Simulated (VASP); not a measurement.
# MgS (I4/mmm) in VASP: a series of runs

The runs below take MgS through relaxation of the atoms, single point, with PBEsol.

All numbers are computed with VASP 6.6.1; they aren't measurements. Logs are shortened: lines on timing, memory, paths and dates and some standing lists are left out, and cuts for length are marked.

**1. The cell of the first run**

The structure is tetragonal, space group I4/mmm (No. 139). The conventional cell has a = 3.701 Å, b = 3.701 Å, c = 5.155 Å, α = 90.00°, β = 90.00°, γ = 90.00°. Within 3.4 Å of Mg (site symmetry 4/mmm) lie 6 S at 2.58 to 2.62 Å. Within 3.4 Å of S (site symmetry 4/mmm) lie 6 Mg at 2.58 to 2.62 Å.

**2. Relaxation of the atoms, PBEsol (strained cell)**

Contents of INCAR:

```
PREC = Accurate
ENCUT = 520
EDIFF = 1E-7
ISMEAR = 0
SIGMA = 0.02
LREAL = F
LASPH = T
NELM = 120
ALGO = Normal
ISIF = 2
LWAVE = F
LCHARG = F
GGA = PS
IBRION = 2
NSW = 60
EDIFFG = -0.002
GGA_COMPAT = F
NELMIN = 4
```

Contents of KPOINTS:

```
Automatic mesh
0
Gamma
  6 6 6
```

Contents of POSCAR:

```
MgS
1.0
    0.0000000000      2.6171221401      2.5776012219
    2.6171221401      0.0000000000      2.5776012219
    2.6171221401      2.6171221401      0.0000000000
Mg S
1 1
Direct
    0.0000000000      0.0000000000      0.0000000000
    0.5000000000      0.5000000000      0.5000000000
```

Potentials or basis: VASP PAW PBE potentials, release 64 (Mg, S).

Command:

```console
> cat potpaw_PBE.64/Mg/POTCAR potpaw_PBE.64/S/POTCAR > POTCAR
> mpirun -np 1 vasp_std > vasp.out
```

OUTCAR:

```text
PREC = Accurate
   ENCUT = 520
   EDIFF = 1E-7
   ISMEAR = 0
   LREAL = F
   LASPH = T
   NELM = 120
   ISIF = 2
   GGA = PS
   IBRION = 2
   NSW = 60
   EDIFFG = -0.002
   NELMIN = 4

 ion  position               nearest neighbor table
   1  0.000  0.000  0.000-   2 2.58   2 2.58   2 2.62   2 2.62   2 2.62   2 2.62
   2  0.500  0.500  0.500-   1 2.58   1 2.58   1 2.62   1 2.62   1 2.62   1 2.62

  LATTYP: Found a body centered tetragonal cell.
 ALAT       =     3.7011696249
 C/A-ratio  =     1.3928576548

  Lattice vectors:

 A1 = (   0.0000000000,  -2.6171221401,  -2.5776012219)
 A2 = (   0.0000000000,   2.6171221401,  -2.5776012219)
 A3 = (   2.6171221401,   0.0000000000,   2.5776012219)

Analysis of symmetry for initial positions (statically):
=====================================================================
 Subroutine PRICEL returns:
 Original cell was already a primitive cell.

 Routine SETGRP: Setting up the symmetry group for a
 body centered tetragonal supercell.

 Subroutine GETGRP returns: Found 16 space group operations
 (whereof 16 operations were pure point group operations)
 out of a pool of 16 trial point group operations.

The static configuration has the point symmetry D_4h.

Analysis of symmetry for dynamics (positions and initial velocities):
=====================================================================
 Subroutine PRICEL returns:
 Original cell was already a primitive cell.

 Routine SETGRP: Setting up the symmetry group for a
 body centered tetragonal supercell.

 Subroutine GETGRP returns: Found 16 space group operations
 (whereof 16 operations were pure point group operations)
 out of a pool of 16 trial point group operations.

The dynamic configuration has the point symmetry D_4h.

 Subroutine INISYM returns: Found 16 space group operations
 (whereof 16 operations are pure point group operations),
 and found     1 'primitive' translations

----------------------------------------------------------------------------------------

                                     Primitive cell

  volume of cell :      35.3097

  direct lattice vectors                    reciprocal lattice vectors
     0.000000000  2.617122140  2.577601222    -0.191049547  0.191049547  0.193978803
     2.617122140  0.000000000  2.577601222     0.191049547 -0.191049547  0.193978803
     2.617122140  2.617122140  0.000000000     0.191049547  0.191049547 -0.193978803

  length of vectors
     3.673330417  3.673330417  3.701169625     0.332607329  0.332607329  0.332607329

  position of ions in fractional coordinates (direct lattice)
     0.000000000  0.000000000  0.000000000
     0.500000000  0.500000000  0.500000000

  ion indices of the primitive-cell ions
   primitive index   ion index
                 1           1
                 2           2

----------------------------------------------------------------------------------------

 KPOINTS: Automatic mesh

Automatic generation of k-mesh.
 Grid dimensions read from file:
 generate k-points for:    6    6    6

 Generating k-lattice:

  Cartesian coordinates                     Fractional coordinates (reciprocal lattice)
    -0.031841591  0.031841591  0.032329801     0.166666667  0.000000000  0.000000000
     0.031841591 -0.031841591  0.032329801     0.000000000  0.166666667  0.000000000
     0.031841591  0.031841591 -0.032329801    -0.000000000 -0.000000000  0.166666667

  Length of vectors
     0.055434555  0.055434555  0.055434555

  Shift w.r.t. Gamma in fractional coordinates (k-lattice)
     0.000000000  0.000000000  0.000000000

 Subroutine IBZKPT returns following result:
 ===========================================

 Found     30 irreducible k-points:

 Following reciprocal coordinates:
            Coordinates               Weight
  0.000000  0.000000  0.000000      1.000000
  0.166667 -0.000000  0.000000      8.000000
  0.333333 -0.000000  0.000000      8.000000
  0.500000  0.000000  0.000000      4.000000
  0.166667  0.166667  0.000000      2.000000
  0.333333  0.166667  0.000000      8.000000
[... 16 lines left out ...]
  0.333333  0.000000  0.333333      4.000000
  0.500000  0.000000  0.333333     16.000000
 [... further k-points ...]
   k-points           NKPTS =     30   k-points in BZ     NKDIM =     30   number of bands    NBANDS=      8
   number of dos      NEDOS =    301   number of ions     NIONS =      2
   total plane-waves  NPLWV =  21952
   dimension x,y,z NGX =    28 NGY =   28 NGZ =   28
   dimension x,y,z NGXF=    56 NGYF=   56 NGZF=   56
   ions per type =               1   1
   NGX,Y,Z   is equivalent  to a cutoff of  12.67, 12.67, 12.58 a.u.
   NGXF,Y,Z  is equivalent  to a cutoff of  25.34, 25.34, 25.15 a.u.
 SYSTEM =  unknown system
   PREC   = accura    normal or accurate (medium, high low for compatibility)
   ISTART =      0    job   : 0-new  1-cont  2-samecut
   ICHARG =      2    charge: 1-file 2-atom 10-const
   ISPIN  =      1    spin polarized calculation?
   LNONCOLLINEAR =      F non collinear calculations
   LSORBIT =      F    spin-orbit coupling
   LASPH  =      T    aspherical Exc in radial PAW
   ENCUT  =  520.0 eV  38.22 Ry    6.18 a.u.   6.83  6.83  6.88*2*pi/ulx,y,z
   NELM   =    120;   NELMIN=  4; NELMDL= -5     # of ELM steps
   EDIFF  = 0.1E-06   stopping-criterion for ELM
   LREAL  =      F    real-space projection
   EDIFFG = -.2E-02   stopping-criterion for IOM
   NSW    =     60    number of steps for IOM
   IBRION =      2    ionic relax: 0-MD 1-quasi-New 2-CG
   NFREE  =      1    steps in history (QN), initial steepest desc. (CG)
   ISIF   =      2    stress and relaxation
   ISYM   =      2    0-nonsym 1-usesym 2-fastsym
   POTIM  = 0.5000    time-step for ionic-motion
   TEBEG  =    0.0;   TEEND  =   0.0 temperature during run
   PSTRESS=    0.0 pullay stress
   NELECT =       8.0000    total number of electrons
   NUPDOWN=      -1.0000    fix difference up-down
   EMIN   =  10.00;   EMAX   =-10.00  energy-range for DOS
   EFERMI =   0.00;   METHOD = LEGACY
   ISMEAR =     0;   SIGMA  =   0.02  broadening in eV -4-tet -1-fermi 0-gaus
   EFERMI_NEDOS =   21; number of points for ismear=-14 and -15
   IALGO  =     38    algorithm
   IMIX   =      4    mixing-type and parameters
     AMIX     =   0.40;   BMIX     =  1.00
     AMIX_MAG =   1.60;   BMIX_MAG =  1.00
  volume/ion in A,a.u.               =      17.65       119.14
  Fermi-wavevector in a.u.,A,eV,Ry     =   0.998022  1.885989 13.552063  0.996049
  Thomas-Fermi vector in A             =   2.130218
   LORBIT       =      0    0 simple, 1 ext, 2 COOP (PROOUT), +10 PAW based schemes
   GGA     = PS    functional components
   LHFCALC =     F    Hartree Fock is set to
   AEXX    =    0.0000 exact exchange contribution
   IVDW    =     0    specifies the selected vdW correction
   LEPSILON=     F    determine dielectric tensor
   LRPA    =     F    only Hartree local field effects (RPA)
 conjugate gradient relaxation of ions
 non-spin polarized calculation
 Gauss-broadening in eV      SIGMA  =   0.02
  energy-cutoff  :      520.00
  volume of cell :       35.31
 maximum number of plane-waves:       966
   NGX = 13   NGY = 13   NGZ = 13

 number of electron       8.0000000 magnetization

 Free energy of the ion-electron system (eV)
  ---------------------------------------------------
  ext. energy  EPLUGINS =         0.00000000
  ---------------------------------------------------
  free energy    TOTEN  =        -9.06796990 eV

  energy without entropy =       -9.06796990  energy(sigma->0) =       -9.06796990

 E-fermi :   3.7629     XC(G=0):  -9.8250

 val. band max:        3.6769401450   @ k =   0.0000   0.0000   0.0000
 cond. band min:       6.3016331227   @ k =   0.5000   0.5000   0.0000
 fundamental gap:      2.6246929776
 Fermi energy:         3.7628612177

 k-point     1 :       0.0000    0.0000    0.0000
  band No.  band energies     occupation
      1      -9.0145      2.00000
      2       3.6085      2.00000
      3       3.6769      2.00000
      4       3.6769      2.00000
      5       7.2264      0.00000
      6      11.4578      0.00000
      7      11.4578      0.00000
      8      11.6146      0.00000

 k-point     2 :       0.1667   -0.0000    0.0000
  band No.  band energies     occupation
      1      -8.7488      2.00000
      2       1.9978      2.00000
      3       3.4743      2.00000
      4       3.4924      2.00000
      5       8.3328      0.00000
      6      11.1967      0.00000
      7      11.7014      0.00000
      8      11.8536      0.00000

 k-point     3 :       0.3333   -0.0000    0.0000
  band No.  band energies     occupation
      1      -8.1064      2.00000
      2      -0.2301      2.00000
      3       3.1753      2.00000
      4       3.1999      2.00000
      5       8.2878      0.00000
      6      10.8217      0.00000
      7      10.9995      0.00000
      8      12.9084      0.00000

 k-point     4 :       0.5000    0.0000    0.0000
  band No.  band energies     occupation
      1      -7.6949      2.00000
      2      -1.2276      2.00000
      3       3.0363      2.00000
      4       3.0791      2.00000
      5       8.0474      0.00000
      6      10.3945      0.00000
      7      10.5643      0.00000
      8      13.6935      0.00000

 k-point     5 :       0.1667    0.1667    0.0000
  band No.  band energies     occupation
      1      -8.6538      2.00000
      2       2.0560      2.00000
      3       3.1133      2.00000
      4       3.1133      2.00000
      5       8.8815      0.00000
      6      10.0683      0.00000
      7      11.5953      0.00000
      8      12.5944      0.00000

 k-point     6 :       0.3333    0.1667    0.0000
  band No.  band energies     occupation
      1      -8.1307      2.00000
      2       0.4214      2.00000
      3       2.6490      2.00000
      4       2.7393      2.00000
      5       8.8498      0.00000
      6      10.1238      0.00000
      7      11.0758      0.00000
      8      12.3376      0.00000

 k-point     7 :       0.5000    0.1667    0.0000
  band No.  band energies     occupation
      1      -7.6073      2.00000
      2      -0.8260      2.00000
      3       2.0695      2.00000
      4       2.6931      2.00000
      5       8.6027      0.00000
      6      10.0734      0.00000
      7      11.4072      0.00000
      8      12.9265      0.00000
[... 133 lines left out ...]
 k-point    20 :      -0.3333    0.3333    0.1667
  band No.  band energies     occupation
      1      -7.3837      2.00000
      2      -0.3164      2.00000
      3       0.8937      2.00000
      4       2.0638      2.00000
      5       8.8817      0.00000
      6      10.2028      0.00000
      7      12.1868      0.00000
      8      12.5060      0.00000

 k-point    21 :      -0.1667    0.3333    0.1667
  band No.  band energies     occupation
      1      -7.6771      2.00000
      2      -0.0360      2.00000
      3       1.4060      2.00000
      4       2.4153      2.00000
      5       8.8684      0.00000
      6      10.1568      0.00000
      7      10.7931      0.00000
      8      13.3927      0.00000

 k-point    22 :      -0.3333    0.5000    0.1667
  band No.  band energies     occupation
      1      -7.2626      2.00000
      2      -0.1424      2.00000
      3       1.0085      2.00000
      4       1.4166      2.00000
      5       7.9205      0.00000
      6       9.6913      0.00000
      7      12.7231      0.00000
      8      13.3547      0.00000

 k-point    23 :       0.3333    0.0000    0.3333
  band No.  band energies     occupation
      1      -7.8463      2.00000
      2       0.2146      2.00000
      3       2.2451      2.00000
      4       2.3675      2.00000
      5       7.4602      0.00000
      6       8.4748      0.00000
      7      13.2184      0.00000
      8      14.8962      0.00000

 k-point    24 :       0.5000    0.0000    0.3333
  band No.  band energies     occupation
      1      -7.4438      2.00000
      2      -0.3044      2.00000
      3       1.2990      2.00000
      4       2.2045      2.00000
      5       7.2867      0.00000
      6       9.1977      0.00000
      7      13.5147      0.00000
      8      13.8978      0.00000

 [... further k-points ...]

------------------------ aborting loop because EDIFF is reached ----------------------------------------

  FORCE on cell =-STRESS in cart. coord.  units (eV):
  Direction    XX          YY          ZZ          XY          YZ          ZX
  --------------------------------------------------------------------------------------
  -------------------------------------------------------------------------------------
  Total       -0.3950987     -0.3950987     -0.0435479      0.0000000      0.0000000      0.0000000
  in kB      -17.9276116    -17.9276116     -1.9759857      0.0000000      0.0000000      0.0000000
  external PRESSURE =     -12.6104030 kB  Pullay stress =       0.0000000 kB

 VOLUME and BASIS-vectors are now :
 -----------------------------------------------------------------------------
  energy-cutoff  :      520.00
  volume of cell :       35.31
      direct lattice vectors                 reciprocal lattice vectors
     0.000000000  2.617122140  2.577601222    -0.191049547  0.191049547  0.193978803
     2.617122140  0.000000000  2.577601222     0.191049547 -0.191049547  0.193978803
     2.617122140  2.617122140  0.000000000     0.191049547  0.191049547 -0.193978803

 POSITION                                       TOTAL-FORCE (eV/Angst)
 -----------------------------------------------------------------------------------
      0.00000      0.00000      0.00000         0.000000     -0.000000      0.000000
      2.61712      2.61712      2.57760        -0.000000      0.000000      0.000000
 -----------------------------------------------------------------------------------
    total drift:                                0.000000      0.000000      0.000000

  FREE ENERGIE OF THE ION-ELECTRON SYSTEM (eV)
  ---------------------------------------------------
  free  energy   TOTEN  =        -9.0679698976 eV

  energy  without entropy=       -9.0679698976  energy(sigma->0) =       -9.06796990

 reached required accuracy - stopping structural energy minimisation
```

It took 14 s on 1 thread of Intel Xeon (Emerald Rapids), shared host; peak memory 0.15 GiB.

Results:

* Free energy: -9.0680 eV
* Pressure after relaxing: -1.3 GPa
* Band gap on the k mesh: 2.62 eV (least direct gap 3.55 eV)

Stress tensor (GPa, compression positive):
```
-1.79  0.00  0.00
 0.00 -1.79  0.00
 0.00  0.00 -0.20
```

Final structure:
```
Mg S
1.0
     0.00000    2.61712    2.57760
     2.61712    0.00000    2.57760
     2.61712    2.61712    0.00000
Mg S
1 1
Direct
  0.00000 0.00000 0.00000
  0.50000 0.50000 0.50000
```

Levels at points of the mesh, in eV from the valence-band top:
```csv
k point,band 1,band 2,band 3,band 4,band 5,band 6,band 7,band 8
"(0.00, 0.00, 0.00)",-12.69,-0.07,0.00,0.00,3.55,7.78,7.78,7.94
"(0.50, 0.00, 0.00)",-11.37,-4.90,-0.64,-0.60,4.37,6.72,6.89,10.02
"(0.50, 0.50, 0.00)",-10.96,-4.26,-1.77,-1.77,2.62,4.19,11.93,12.82
"(0.50, 0.00, 0.50)",-11.01,-4.28,-1.77,-1.64,2.70,4.25,11.77,12.77
```

Caveat: the cell differs from its parent crystal (strained cell); the PAW data sets were made with another functional, which shifts forces and pressure a little.

**3. Single point, PBEsol (strained cell)**

Contents of INCAR:

```
ALGO     = Normal         # electronic algorithm
EDIFF    = 1E-6           # SCF threshold, eV
ENCUT    = 600            # plane-wave cutoff, eV
GGA      = PS             # functional
GGA_COMPAT= False        
ISIF     = 2              # what is computed and relaxed
ISMEAR   = 0              # smearing method
LASPH    = True           # aspherical terms in the spheres
LCHARG   = True           # write CHGCAR
LELF     = True           # ELF
LREAL    = False          # projectors in reciprocal space
LVHAR    = True         
LWAVE    = False          # write WAVECAR
NBANDS   = 11             # bands
NELM     = 120            # most SCF steps
PREC     = Accurate       # precision mode
SIGMA    = 0.02           # smearing width, eV
```

Contents of KPOINTS:

```
k-points
0
Gamma
  6 6 6
```

Contents of POSCAR:

```
MgS
1.0
    0.0000000000      2.6171221401      2.5756627795
    2.6171221401      0.0000000000      2.5756627795
    2.6171221401      2.6171221401      0.0000000000
Mg S
1 1
Direct
    0.0000000000      0.0000000000      0.0000000000
    0.5000000000      0.5000000000      0.5000000000
```

Potentials or basis: VASP PAW PBE potentials, release 64 (Mg, S).

Command:

```console
> cat potpaw_PBE.64/Mg/POTCAR potpaw_PBE.64/S/POTCAR > POTCAR
> mpirun -np 1 vasp_std > vasp.out
```

It took 15 s on 1 thread of Intel Xeon 8481C, shared host; peak memory 0.17 GiB.

It converged, with:

- Free energy: -9.0684 eV
- Pressure: -1.2 GPa
- Band gap on the k mesh: 2.62 eV (least direct gap 3.55 eV)

Stress tensor (GPa, compression positive):
```
-1.76  0.00  0.00
 0.00 -1.76  0.00
 0.00  0.00 -0.08
```

Levels at points of the mesh, in eV from the valence-band top:
```csv
k point,band 2,band 3,band 4,band 5,band 6,band 7
"(0.00, 0.00, 0.00)",-0.07,0.00,0.00,3.55,7.78,7.78
"(0.50, 0.00, 0.00)",-4.91,-0.64,-0.60,4.37,6.71,6.89
"(0.50, 0.50, 0.00)",-4.26,-1.78,-1.78,2.62,4.18,11.94
"(0.50, 0.00, 0.50)",-4.28,-1.77,-1.64,2.70,4.24,11.77
```

Caveat: the cell differs from its parent crystal (strained cell); the PAW data sets were made with another functional, which shifts forces and pressure a little. A k mesh can miss the band edges.
